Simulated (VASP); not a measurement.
# AlN (I4/mmm) in VASP: single point with HSE06

Aim: the single point of AlN with HSE06.

Program: VASP 6.6.1. These are calculated values, not measurements. Logs are shortened: lines on timing, memory, paths and dates and some standing lists are left out, and cuts for length are marked.

**1. The cell of the first run**

It takes space group I4/mmm (No. 139, tetragonal). Conventional cell: a = 2.855 Å, b = 2.855 Å, c = 3.917 Å, α = 90.00°, β = 90.00°, γ = 90.00°. Within 2.6 Å of Al (site symmetry 4/mmm) lie 6 N at 1.96 to 2.02 Å. Within 2.6 Å of N (site symmetry 4/mmm) lie 6 Al at 1.96 to 2.02 Å.

**2. Single point, HSE06 (uniaxial x strain -3.0%)**

POSCAR

```
AlN
1.0
    0.0000000000      2.0188684513      2.0188684513
    1.9583023977      0.0000000000      2.0188684513
    1.9583023977      2.0188684513      0.0000000000
Al N
1 1
Direct
    0.0000000000      0.0000000000      0.0000000000
    0.5000000000      0.5000000000      0.5000000000
```

INCAR.step1

```
SYSTEM = AlN
  ALGO = Normal
  EDIFF = 1E-5
  ENCUT = 520
  GGA = PE
  ISIF = 2
  ISMEAR = 0
  LASPH = .TRUE.
  LCHARG = .FALSE.
  LREAL = .FALSE.
  LWAVE = .TRUE.
  NBANDS = 11
  NELM = 80
  PREC = Accurate
  SIGMA = 0.01
```

INCAR.step2

```
SYSTEM = AlN
  ALGO = Normal
  EDIFF = 1E-6
  ENCUT = 520
  GGA = PE
  HFSCREEN = 0.2079
  ISIF = 2
  ISMEAR = 0
  ISTART = 1
  LASPH = .TRUE.
  LCHARG = .FALSE.
  LHFCALC = .TRUE.
  LREAL = .FALSE.
  LWAVE = .FALSE.
  NBANDS = 11
  NELM = 80
  PREC = Accurate
  PRECFOCK = Normal
  SIGMA = 0.01
```

KPOINTS

```
k-points
0
G
  8 8 8
  0 0 0
```

Potentials or basis: VASP PAW PBE potentials, release 64 (Al, N).

Started as:

```bash
$ cat potpaw_PBE.64/Al/POTCAR potpaw_PBE.64/N/POTCAR > POTCAR
$ cp INCAR.step1 INCAR
$ mpirun -np 1 vasp_std > vasp.out
$ cp INCAR.step2 INCAR
$ mpirun -np 1 vasp_std > vasp.out
```

OUTCAR:

```text
SYSTEM = AlN
   EDIFF = 1E-6
   ENCUT = 520
   GGA = PE
   HFSCREEN = 0.2079
   ISIF = 2
   ISMEAR = 0
   ISTART = 1
   LASPH = .TRUE.
   LHFCALC = .TRUE.
   LREAL = .FALSE.
   NELM = 80
   PREC = Accurate
   PRECFOCK = Normal

 ion  position               nearest neighbor table
   1  0.000  0.000  0.000-   2 1.96   2 1.96   2 2.02   2 2.02   2 2.02   2 2.02
   2  0.500  0.500  0.500-   1 1.96   1 1.96   1 2.02   1 2.02   1 2.02   1 2.02

  LATTYP: Found a body centered tetragonal cell.
 ALAT       =     2.8551111445
 C/A-ratio  =     1.3717871555

  Lattice vectors:

 A1 = (  -1.9583023977,   0.0000000000,  -2.0188684513)
 A2 = (  -1.9583023977,   0.0000000000,   2.0188684513)
 A3 = (   1.9583023977,   2.0188684513,   0.0000000000)

Analysis of symmetry for initial positions (statically):
=====================================================================
 Subroutine PRICEL returns:
 Original cell was already a primitive cell.

 Routine SETGRP: Setting up the symmetry group for a
 body centered tetragonal supercell.

 Subroutine GETGRP returns: Found 16 space group operations
 (whereof 16 operations were pure point group operations)
 out of a pool of 16 trial point group operations.

The static configuration has the point symmetry D_4h.

Analysis of symmetry for dynamics (positions and initial velocities):
=====================================================================
 Subroutine PRICEL returns:
 Original cell was already a primitive cell.

 Routine SETGRP: Setting up the symmetry group for a
 body centered tetragonal supercell.

 Subroutine GETGRP returns: Found 16 space group operations
 (whereof 16 operations were pure point group operations)
 out of a pool of 16 trial point group operations.

The dynamic configuration has the point symmetry D_4h.

 Subroutine INISYM returns: Found 16 space group operations
 (whereof 16 operations are pure point group operations),
 and found     1 'primitive' translations

----------------------------------------------------------------------------------------

                                     Primitive cell

  volume of cell :      15.9634

  direct lattice vectors                    reciprocal lattice vectors
     0.000000000  2.018868451  2.018868451    -0.255323182  0.247663487  0.247663487
     1.958302398  0.000000000  2.018868451     0.255323182 -0.247663487  0.247663487
     1.958302398  2.018868451  0.000000000     0.255323182  0.247663487 -0.247663487

  length of vectors
[... 101 lines left out ...]
     AMIX     =   0.40;   BMIX     =  1.00
     AMIX_MAG =   1.60;   BMIX_MAG =  1.00
  volume/ion in A,a.u.               =       7.98        53.86
  Fermi-wavevector in a.u.,A,eV,Ry     =   1.300358  2.457320 23.006508  1.690931
  Thomas-Fermi vector in A             =   2.431562
   LORBIT       =      0    0 simple, 1 ext, 2 COOP (PROOUT), +10 PAW based schemes
   GGA     = PE    functional components
   LHFCALC =     T    Hartree Fock is set to
   PRECFOCK=normal    Normal, Fast or Accurate (Low or Medium for compatibility)
   ENCUT4O =  -1.0   cutoff for four orbital integrals eV
   NKREDX  =     1    reduce k-point grid by
   NKREDY  =     1    reduce k-point grid by
   NKREDZ  =     1    reduce k-point grid by
   AEXX    =    0.2500 exact exchange contribution
   HFSCREEN=    0.2079 screening length (either q_TF or 0.3 A-1)
   HFSCREENC=   0.2079 screening length for correlation (either q_TF or 0.3 A-1)
   ENCUTFOCK=  -1.0 apply spherical cutoff to Coloumb kernel
   IVDW    =     0    specifies the selected vdW correction
   LEPSILON=     F    determine dielectric tensor
   LRPA    =     F    only Hartree local field effects (RPA)
 non-spin polarized calculation
 Gauss-broadening in eV      SIGMA  =   0.01
  energy-cutoff  :      520.00
  volume of cell :       15.96
 maximum number of plane-waves:       444
 NGX is ok and might be reduce to    24

 number of electron       7.9999999 magnetization

 Free energy of the ion-electron system (eV)
  ---------------------------------------------------
  ext. energy  EPLUGINS =         0.00000000
  ---------------------------------------------------
  free energy    TOTEN  =       -17.11361839 eV

  energy without entropy =      -17.11361839  energy(sigma->0) =      -17.11361839

 E-fermi :   9.7424     XC(G=0): -10.1810

 val. band max:        9.6333370369   @ k =   0.0000   0.0000   0.0000
 cond. band min:      15.6965416924   @ k =   0.0000   0.5000   0.5000
 fundamental gap:      6.0632046555
 Fermi energy:         9.7423668003

 k-point     1 :       0.0000    0.0000    0.0000
  band No.  band energies     occupation
      1     -10.0082      2.00000
      2       9.3622      2.00000
      3       9.6333      2.00000
      4       9.6333      2.00000
      5      17.2762      0.00000
      6      23.3541      0.00000
      7      23.3541      0.00000
      8      23.7782      0.00000
      9      28.7817      0.00000
     10      29.0034      0.00000
     11      30.1037      0.00000
[... 309 lines left out ...]
 k-point    24 :       0.3750    0.1250    0.1250
  band No.  band energies     occupation
      1      -7.9568      2.00000
      2       3.9036      2.00000
      3       7.1823      2.00000
      4       8.7975      2.00000
      5      19.1611      0.00000
      6      22.2453      0.00000
      7      23.1086      0.00000
      8      23.4590      0.00000
      9      26.9624      0.00000
     10      30.6207      0.00000
     11      31.8687      0.00000

 [... further k-points ...]

------------------------ aborting loop because EDIFF is reached ----------------------------------------

  FORCE on cell =-STRESS in cart. coord.  units (eV):
  Direction    XX          YY          ZZ          XY          YZ          ZX
  --------------------------------------------------------------------------------------
  -------------------------------------------------------------------------------------
  Total        1.5210987      0.4285429      0.4285429     -0.0000000      0.0000000      0.0000000
  in kB      152.6659456     43.0109508     43.0109508     -0.0000000      0.0000000      0.0000000
  external PRESSURE =      79.5626157 kB  Pullay stress =       0.0000000 kB

 VOLUME and BASIS-vectors are now :
 -----------------------------------------------------------------------------
  energy-cutoff  :      520.00
  volume of cell :       15.96
      direct lattice vectors                 reciprocal lattice vectors
     0.000000000  2.018868451  2.018868451    -0.255323182  0.247663487  0.247663487
     1.958302398  0.000000000  2.018868451     0.255323182 -0.247663487  0.247663487
     1.958302398  2.018868451  0.000000000     0.255323182  0.247663487 -0.247663487

 POSITION                                       TOTAL-FORCE (eV/Angst)
 -----------------------------------------------------------------------------------
      0.00000      0.00000      0.00000         0.000000      0.000000      0.000000
      1.95830      2.01887      2.01887        -0.000000      0.000000      0.000000
 -----------------------------------------------------------------------------------
    total drift:                                0.000000      0.000000     -0.000000

  FREE ENERGIE OF THE ION-ELECTRON SYSTEM (eV)
  ---------------------------------------------------
  free  energy   TOTEN  =       -17.1136183861 eV

  energy  without entropy=      -17.1136183861  energy(sigma->0) =      -17.11361839
```

It took 55 min on 1 thread of Intel Xeon 8259CL, shared host; peak memory 0.25 GiB.

Results:

```
Free energy            : -17.1136 eV
Pressure               : 8.0 GPa
Band gap on the k mesh : 6.06 eV (least direct gap 7.64 eV)
```

Levels at points of the mesh, in eV from the valence-band top:
```tsv
k point	band 2	band 3	band 4	band 5	band 6	band 7
(0.00, 0.00, 0.00)	-0.27	0.00	0.00	7.64	13.72	13.72
(0.50, 0.00, 0.00)	-9.33	-1.38	-1.26	7.66	12.45	13.24
(0.50, 0.50, 0.00)	-8.40	-3.38	-2.93	6.37	6.60	16.48
(0.00, 0.50, 0.50)	-8.25	-3.40	-3.40	6.06	6.27	16.86
```

Caveat: the cell differs from its parent crystal (uniaxial x strain -3.0%); the stress differs along the axes, from 4 to 15 GPa; the structure was generated, so it needn't be the stable form of AlN; the PAW data sets were made with another functional, which shifts forces and pressure a little.
